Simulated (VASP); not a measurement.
AlFe (CsCl type): single point with PBE

The system is AlFe (CsCl type).

```
Fe Al
1.0
     2.87000    0.00000    0.00000
     0.00000    2.87000    0.00000
     0.00000    0.00000    2.87000
Fe Al
1 1
Direct
  0.00000 0.00000 0.00000
  0.50000 0.50000 0.50000
```

```yaml
Program: VASP 6.6.1
Task: single point
Functional: PBE
Potentials_or_basis: VASP PAW PBE potentials, release 64 (Fe, Al)
Cutoff: 600 eV
k_mesh: 8 × 8 × 8
Occupations: fermi-dirac, width 0.1 eV
Spin: no spin polarisation
```

```
Pressure               : 0.3 GPa
Band gap on the k mesh : zero (an odd number of electrons rules out a gap without spin polarisation)
```

Levels at points of the mesh, in eV from the Fermi level:
```
           k point  band 2  band 3  band 4  band 5  band 6  band 7  band 8  band 9  band 10  band 11
(0.00, 0.00, 0.00)   -2.22   -2.22    0.15    0.15    0.15    6.51    6.51    6.51     9.49     9.49
(0.50, 0.00, 0.00)   -5.89   -1.56   -0.86   -0.86    0.27    1.27    8.79   11.24    11.24    12.17
(0.50, 0.50, 0.00)   -2.28   -2.01   -2.01   -0.61   -0.61    0.84    3.55    4.44    12.98    16.24
(0.50, 0.50, 0.50)   -3.32   -3.32    0.88    0.88    3.12    3.12    3.12    4.39     6.25     6.25
```

Wall time 9.8 s on 1 thread of AMD EPYC 7R43 64-Core Processor (Zen 3), on a shared host, peak memory 0.11 GiB.

Caveat: the run has no spin polarisation. Spin polarisation is off, so any magnetic state and its effect on volume and gap are missing.
